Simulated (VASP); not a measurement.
# Si32O (a cell with a defect) in VASP: single point with PBE

Aim: the single point of Si32O (a cell with a defect) with PBE.

All numbers are computed with VASP 6.6.1; they aren't measurements. Logs are shortened: lines on timing, memory, paths and dates and some standing lists are left out, and cuts for length are marked.

## Step 1: The cell of the first run

The cell holds a defect, 33 atoms: a = 9.220 Å, b = 9.220 Å, c = 9.992 Å, α = 116.09°, β = 116.09°, γ = 92.69°.

## Step 2: Single point, PBE

File INCAR:

```
  PREC = Accurate
  ENCUT = 520
  EDIFF = 1E-6
  ISMEAR = 0
  SIGMA = 0.02
  LREAL = Auto
  LASPH = T
  NELM = 80
  ALGO = Normal
  ISIF = 2
  LWAVE = F
  LCHARG = T
  GGA = PE
  LELF = T
  LVHAR = T
  NBANDS = 89
```

File KPOINTS:

```
Automatic mesh
0
Gamma
  2 2 2
  0.5 0.5 0.5
```

File POSCAR:

```
Si32O
1.0
   -5.7769209609      3.3353068718      6.3650226989
    5.7769209609     -3.3353068718      6.3650226989
    3.8512806405      6.6706137437     -6.3650226989
Si O
32 1
Direct
    0.2387927413      0.0722996260      0.2491577885
    0.7385715064      0.5719739261      0.2501562839
    0.1147703915      0.4511053614      0.4950024785
    0.6156390454      0.9487606874      0.5008494016
    0.4822496663      0.3231502288      0.7499268801
    0.9914332868      0.8072300079      0.7489121287
    0.8648597316      0.1987122496     -0.0015349824
    0.3692005619      0.7046111144      1.0041996701
    0.3205204282      0.4860554513      0.2407345353
    0.8321099410      0.9960621348      0.2611173343
    0.2047477149      0.8549082961      0.4949441208
    0.6852455498      0.3657289985      0.4941748057
    0.5770502595      0.7413194615      0.7503786594
    0.0523848476      0.2823464398      0.7528402441
    0.9402988462      0.6263443761      1.0084648515
    0.4643282575      0.1068228823      0.0079187414
    0.4192802754      0.2553656753      0.2404936891
    0.9282342248      0.7661145506      0.2613843649
    0.3082118580      0.6293094357      0.4945323000
    0.7893736995      0.1409361705      0.4947246206
    0.6728812642      0.5098944617      0.7503906222
    0.1994472832     -0.0291706808      0.7528443598
    0.0429933771      0.4021785698      0.0081818321
    0.5670608623      0.8825886437      1.0080366269
    0.5103610484      0.6771476192      0.2493750140
    0.0113722421      0.1782881837      0.2499843269
    0.3852784591      0.0522172884      0.5006672425
    0.8798850831      0.5435130605      0.4947742754
    0.7680744493      0.9268739336      0.7500156962
    0.2574910007      0.4408299890      0.7489252083
    0.1348707839      0.7993700509      1.0043810403
    0.6337568055      0.3000081108     -0.0014535866
    0.1349616163      0.1369913450     -0.2235733156
```

Potentials or basis: VASP PAW PBE potentials, release 64 (Si, O).

Run with:

```sh
cat potpaw_PBE.64/Si/POTCAR potpaw_PBE.64/O/POTCAR > POTCAR
mpirun -np 1 vasp_std > vasp.out
```

OUTCAR:

```text
PREC = Accurate
   ENCUT = 520
   EDIFF = 1E-6
   ISMEAR = 0
   LREAL = Auto
   LASPH = T
   NELM = 80
   ISIF = 2
   GGA = PE

 ion  position               nearest neighbor table
   1  0.239  0.072  0.249-  31 2.35  26 2.36  17 2.37  27 2.37
   2  0.739  0.572  0.250-  28 2.35  25 2.36  18 2.37  32 2.37
   3  0.115  0.451  0.495-  30 2.34  26 2.35  28 2.36  19 2.37
   4  0.616  0.949  0.501-  29 2.37  27 2.37  25 2.37  20 2.37
   5  0.482  0.323  0.750-  27 2.37  32 2.37  30 2.38  21 2.40
   6  0.991  0.807  0.749-  28 2.34  31 2.34  22 2.36  29 2.38
[... 24 lines left out ...]
  31  0.135  0.799  0.004-   6 2.34   1 2.35   8 2.37  15 2.37
  32  0.634  0.300  0.999-   7 2.37   5 2.37   2 2.37  16 2.37
  33  0.135  0.137  0.776-  14 1.63  22 1.63

  LATTYP: Found a face centered orthorhombic cell.
 ALAT       =    12.7300453978
 B/A-ratio  =     1.0480109906
 C/A-ratio  =     1.2101388550

  Lattice vectors:

 A1 = (   9.6282016014,   3.3353068719,   0.0000000000)
 A2 = (   3.8512806405,   6.6706137437,   6.3650226989)
 A3 = (   5.7769209609,  -3.3353068718,   6.3650226989)

Analysis of symmetry for initial positions (statically):
=====================================================================
 Subroutine PRICEL returns:
 Original cell was already a primitive cell.

 Routine SETGRP: Setting up the symmetry group for a
 face centered orthorhombic supercell.

 Subroutine GETGRP returns: Found  1 space group operations
 (whereof  1 operations were pure point group operations)
 out of a pool of  8 trial point group operations.

The static configuration has the point symmetry C_1 .

Analysis of symmetry for dynamics (positions and initial velocities):
=====================================================================
 Subroutine PRICEL returns:
 Original cell was already a primitive cell.

 Routine SETGRP: Setting up the symmetry group for a
 face centered orthorhombic supercell.

 Subroutine GETGRP returns: Found  1 space group operations
 (whereof  1 operations were pure point group operations)
 out of a pool of  8 trial point group operations.

The dynamic configuration has the point symmetry C_1 .

 Subroutine INISYM returns: Found  1 space group operations
 (whereof  1 operations are pure point group operations),
 and found     1 'primitive' translations

----------------------------------------------------------------------------------------

                                     Primitive cell

  volume of cell :     654.0801

  direct lattice vectors                    reciprocal lattice vectors
    -5.776920961  3.335306872  6.365022699    -0.032456736  0.093694527  0.078554315
     5.776920961 -3.335306872  6.365022699     0.097370209  0.018738905  0.078554315
     3.851280641  6.670613744 -6.365022699     0.064913473  0.112433432  0.000000000

  length of vectors
     9.220119396  9.220119396  9.992145127     0.126502508  0.126502508  0.129826945

  position of ions in fractional coordinates (direct lattice)
     0.238792741  0.072299626  0.249157788
     0.738571506  0.571973926  0.250156284
     0.114770392  0.451105361  0.495002478
     0.615639045  0.948760687  0.500849402
     0.482249666  0.323150229  0.749926880
     0.991433287  0.807230008  0.748912129
[... 25 lines left out ...]
     0.633756805  0.300008111  0.998546413
     0.134961616  0.136991345  0.776426684

  ion indices of the primitive-cell ions
   primitive index   ion index
                 1           1
                 2           2
                 3           3
                 4           4
                 5           5
                 6           6
[... 25 lines left out ...]
                32          32
                33          33

----------------------------------------------------------------------------------------

 KPOINTS: Automatic mesh

Automatic generation of k-mesh.
 Grid dimensions read from file:
 generate k-points for:    2    2    2

 Generating k-lattice:

  Cartesian coordinates                     Fractional coordinates (reciprocal lattice)
    -0.016228368  0.046847264  0.039277158     0.500000000  0.000000000 -0.000000000
     0.048685104  0.009369453  0.039277158     0.000000000  0.500000000  0.000000000
     0.032456736  0.056216716  0.000000000     0.000000000  0.000000000  0.500000000

  Length of vectors
     0.063251254  0.063251254  0.064913473

  Shift w.r.t. Gamma in fractional coordinates (k-lattice)
     0.500000000  0.500000000  0.500000000

 Subroutine IBZKPT returns following result:
 ===========================================

 Found      4 irreducible k-points:

 Following reciprocal coordinates:
            Coordinates               Weight
  0.250000  0.250000  0.250000      2.000000
 -0.250000  0.250000  0.250000      2.000000
 -0.250000  0.250000 -0.250000      2.000000
 -0.250000 -0.250000  0.250000      2.000000
   k-points           NKPTS =      4   k-points in BZ     NKDIM =      4   number of bands    NBANDS=     89
   number of dos      NEDOS =    301   number of ions     NIONS =     33
   total plane-waves  NPLWV = 392000
   dimension x,y,z NGX =    70 NGY =   70 NGZ =   80
   dimension x,y,z NGXF=   140 NGYF=  140 NGZF=  160
   ions per type =              32   1
   NGX,Y,Z   is equivalent  to a cutoff of  12.62, 12.62, 13.31 a.u.
   NGXF,Y,Z  is equivalent  to a cutoff of  25.24, 25.24, 26.62 a.u.
 SYSTEM =  unknown system
   PREC   = accura    normal or accurate (medium, high low for compatibility)
   ISTART =      0    job   : 0-new  1-cont  2-samecut
   ICHARG =      2    charge: 1-file 2-atom 10-const
   ISPIN  =      1    spin polarized calculation?
   LNONCOLLINEAR =      F non collinear calculations
   LSORBIT =      F    spin-orbit coupling
   LASPH  =      T    aspherical Exc in radial PAW
   ENCUT  =  520.0 eV  38.22 Ry    6.18 a.u.  17.14 17.14 18.58*2*pi/ulx,y,z
   NELM   =     80;   NELMIN=  2; NELMDL= -5     # of ELM steps
   EDIFF  = 0.1E-05   stopping-criterion for ELM
   LREAL  =      T    real-space projection
   EDIFFG = 0.1E-04   stopping-criterion for IOM
   NSW    =      0    number of steps for IOM
   IBRION =     -1    ionic relax: 0-MD 1-quasi-New 2-CG
   NFREE  =      0    steps in history (QN), initial steepest desc. (CG)
   ISIF   =      2    stress and relaxation
   ISYM   =      2    0-nonsym 1-usesym 2-fastsym
   POTIM  = 0.5000    time-step for ionic-motion
   TEBEG  =    0.0;   TEEND  =   0.0 temperature during run
   PSTRESS=    0.0 pullay stress
   NELECT =     134.0000    total number of electrons
   NUPDOWN=      -1.0000    fix difference up-down
   EMIN   =  10.00;   EMAX   =-10.00  energy-range for DOS
   EFERMI =   0.00;   METHOD = LEGACY
   ISMEAR =     0;   SIGMA  =   0.02  broadening in eV -4-tet -1-fermi 0-gaus
   EFERMI_NEDOS =   21; number of points for ismear=-14 and -15
   IALGO  =     38    algorithm
   IMIX   =      4    mixing-type and parameters
     AMIX     =   0.40;   BMIX     =  1.00
     AMIX_MAG =   1.60;   BMIX_MAG =  1.00
  volume/ion in A,a.u.               =      19.82       133.76
  Fermi-wavevector in a.u.,A,eV,Ry     =   0.965086  1.823749 12.672350  0.931391
  Thomas-Fermi vector in A             =   2.094773
   LORBIT       =      0    0 simple, 1 ext, 2 COOP (PROOUT), +10 PAW based schemes
   GGA     = PE    functional components
   LHFCALC =     F    Hartree Fock is set to
   AEXX    =    0.0000 exact exchange contribution
   IVDW    =     0    specifies the selected vdW correction
   LEPSILON=     F    determine dielectric tensor
   LRPA    =     F    only Hartree local field effects (RPA)
 non-spin polarized calculation
 Gauss-broadening in eV      SIGMA  =   0.02
  energy-cutoff  :      520.00
  volume of cell :      654.08
 maximum number of plane-waves:     17670
 NGX is ok and might be reduce to    70

 number of electron     133.9999998 magnetization

 Free energy of the ion-electron system (eV)
  ---------------------------------------------------
  ext. energy  EPLUGINS =         0.00000000
  ---------------------------------------------------
  free energy    TOTEN  =      -180.65453417 eV

  energy without entropy =     -180.65453417  energy(sigma->0) =     -180.65453417

 E-fermi :   5.6835     XC(G=0):  -9.3739

 val. band max:        5.5337492700   @ k =  -0.2500  -0.2500   0.2500
 cond. band min:       6.4373737871   @ k =  -0.2500  -0.2500   0.2500
 fundamental gap:      0.9036245171
 Fermi energy:         5.6835048568

 k-point     1 :       0.2500    0.2500    0.2500
  band No.  band energies     occupation
      1     -14.6606      2.00000
      2      -5.5648      2.00000
      3      -5.4900      2.00000
      4      -5.3837      2.00000
      5      -5.0527      2.00000
      6      -4.5842      2.00000
[... 71 lines left out ...]
     78       8.1521      0.00000
     79       8.2836      0.00000

 k-point     2 :      -0.2500    0.2500    0.2500
  band No.  band energies     occupation
      1     -14.6606      2.00000
      2      -5.8651      2.00000
      3      -5.2350      2.00000
      4      -5.0800      2.00000
      5      -4.9035      2.00000
      6      -4.7479      2.00000
[... 71 lines left out ...]
     78       8.0686      0.00000
     79       8.2077      0.00000

 k-point     3 :      -0.2500    0.2500   -0.2500
  band No.  band energies     occupation
      1     -14.6606      2.00000
      2      -5.8651      2.00000
      3      -5.2348      2.00000
      4      -5.0799      2.00000
      5      -4.9037      2.00000
      6      -4.7478      2.00000
[... 71 lines left out ...]
     78       8.0684      0.00000
     79       8.2084      0.00000

 k-point     4 :      -0.2500   -0.2500    0.2500
  band No.  band energies     occupation
      1     -14.6606      2.00000
      2      -5.9366      2.00000
      3      -5.2781      2.00000
      4      -4.8306      2.00000
      5      -4.7940      2.00000
      6      -4.6348      2.00000
[... 71 lines left out ...]
     78       8.0941      0.00000
     79       8.2093      0.00000
 [bands above 79 left out]

------------------------ aborting loop because EDIFF is reached ----------------------------------------

  FORCE on cell =-STRESS in cart. coord.  units (eV):
  Direction    XX          YY          ZZ          XY          YZ          ZX
  --------------------------------------------------------------------------------------
  -------------------------------------------------------------------------------------
  Total       11.1713841      5.6144216      3.6322530     -4.8073004     -2.0334683      3.5235977
  in kB       27.3644459     13.7525962      8.8972493    -11.7755427     -4.9810063      8.6310969
  external PRESSURE =      16.6714305 kB  Pullay stress =       0.0000000 kB

 VOLUME and BASIS-vectors are now :
 -----------------------------------------------------------------------------
  energy-cutoff  :      520.00
  volume of cell :      654.08
      direct lattice vectors                 reciprocal lattice vectors
    -5.776920961  3.335306872  6.365022699    -0.032456736  0.093694527  0.078554315
     5.776920961 -3.335306872  6.365022699     0.097370209  0.018738905  0.078554315
     3.851280641  6.670613744 -6.365022699     0.064913473  0.112433432  0.000000000

 POSITION                                       TOTAL-FORCE (eV/Angst)
 -----------------------------------------------------------------------------------
     -0.00224      2.21734      0.39421         0.000323      0.000070      0.002627
      0.00100      2.22435      6.74940        -0.001196     -0.000270     -0.000360
      3.84937      2.18019      0.45111         0.001516      0.001518      0.003626
      3.85333      2.22991      6.76952        -0.001953      0.001384     -0.002923
      1.96907      5.53312      0.35309         0.002340     -0.000939      0.000696
      1.82014      5.61008      6.68169         0.003787     -0.000976      0.004805
[... 25 lines left out ...]
      1.91764      7.77407     -0.41234         0.004200     -0.003346     -0.001195
      3.00196      5.17247     -3.21099        -0.004994     -0.002458      0.001654
 -----------------------------------------------------------------------------------
    total drift:                               -0.003395     -0.002018     -0.007553

  FREE ENERGIE OF THE ION-ELECTRON SYSTEM (eV)
  ---------------------------------------------------
  free  energy   TOTEN  =      -180.6545341740 eV

  energy  without entropy=     -180.6545341740  energy(sigma->0) =     -180.65453417
```

It took 25 min on 1 thread of AMD EPYC 7R43 (Zen 3), shared host; peak memory 0.74 GiB.

What came out:

```yaml
Free_energy: -180.6545 eV
Pressure: 1.7 GPa
Largest_force: 0.032 eV/Å
Band_gap_on_the_k_mesh: 0.90 eV
```

Forces in eV/Å, atoms in the order of the input:
```
Si   0.000  0.000  0.003
Si  -0.001  0.000  0.000
Si   0.002  0.002  0.004
Si  -0.002  0.001 -0.003
Si   0.002 -0.001  0.001
Si   0.004 -0.001  0.005
Si  -0.003  0.001  0.004
Si   0.002 -0.003  0.003
Si   0.002  0.004  0.000
Si  -0.002  0.001 -0.001
Si  -0.006  0.004 -0.008
Si  -0.003 -0.001 -0.003
Si  -0.006  0.001 -0.003
Si   0.022 -0.007  0.013
Si  -0.003 -0.005  0.002
Si  -0.004  0.004 -0.003
Si   0.000  0.000  0.001
Si  -0.001  0.003 -0.001
Si  -0.002 -0.009  0.003
Si   0.009 -0.005  0.006
Si   0.004 -0.002 -0.001
Si  -0.023  0.015 -0.016
Si   0.005 -0.004  0.006
Si   0.006 -0.001 -0.003
Si  -0.001  0.000 -0.006
Si   0.001  0.002 -0.001
Si   0.006  0.002  0.003
Si  -0.002  0.003 -0.001
Si  -0.002 -0.002  0.000
Si   0.001  0.001 -0.006
Si  -0.004  0.002  0.002
Si   0.004 -0.003 -0.001
O   -0.005 -0.002  0.002
```

Stress tensor (GPa, compression positive):
```
 2.74 -1.18  0.86
-1.18  1.38 -0.50
 0.86 -0.50  0.89
```
